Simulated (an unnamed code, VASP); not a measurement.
## GdMn in VASP and in the unnamed code

```
Gd Mn
1.0
     3.56237    0.00000    0.01781
     0.00000    3.56237    0.00000
     0.01781    0.00000    3.56237
Gd Mn
1 1
Direct
  0.00000 0.00000 0.00000
  0.50000 0.50000 0.50000
```

Change from the starting cell: strain e5 = +0.01, atoms carried along.

Alike in both runs: task single point; functional PBE; k mesh 8 × 8 × 8; occupations gaussian, width 0.05 eV; collinear spin; Hubbard terms Gd f U = 6.0 eV.

|  | VASP | unnamed code |
| --- | --- | --- |
| version | VASP 6.6.1 | unnamed code |
| potentials or method | VASP PAW PBE potentials, release 64 (Gd, Mn_pv) | scalar-relativistic, plane waves, PAW |
| plane-wave cutoff (eV) | 520 | 420 |
| valence electrons in the cell | 31 | 33 |

|  | VASP | unnamed code | unnamed code less VASP |
| --- | --- | --- | --- |
| gap on the k mesh at the Fermi level (eV) | none | none | - |
| pressure (GPa) | 0.4 | 0.0 | -0.44 |
| traceless stress, the component that is largest in VASP (GPa) | -0.31 | -0.30 | +0.006 |
| net moment per atom (μB) | 2.08 | 2.09 | +0.006 |
| size of the moment on the site where the two differ most (μB) | 7.12 | 7.36 | +0.233 |

Site moments also hang on the region over which each program counts them. The programs project onto different local orbitals, so the same U acts differently, and such runs can settle in different states. A gap of «none» marks a metal or a gap that the smearing closes. VASP's potentials hold 31 valence electrons a cell and the unnamed code's 33, so a difference there can come from the potentials and not from the codes. The unnamed code's warnings: filled band counts differ across k points.

Neither program's run includes spin-orbit coupling.

Cost of the runs:

- unnamed code: 10 s of wall time on 2 threads of an Arm Neoverse V2, started by `dft run input.yaml --threads 2 --pin off --max-ram 2662MiB --backend cpu --events-out ev --progress --plain --runs-dir out`.

Each run was timed once on a shared host, so it is rough. A run may also have computed things that aren't shown. The unnamed code was a development build. These times show the scale of the cost.
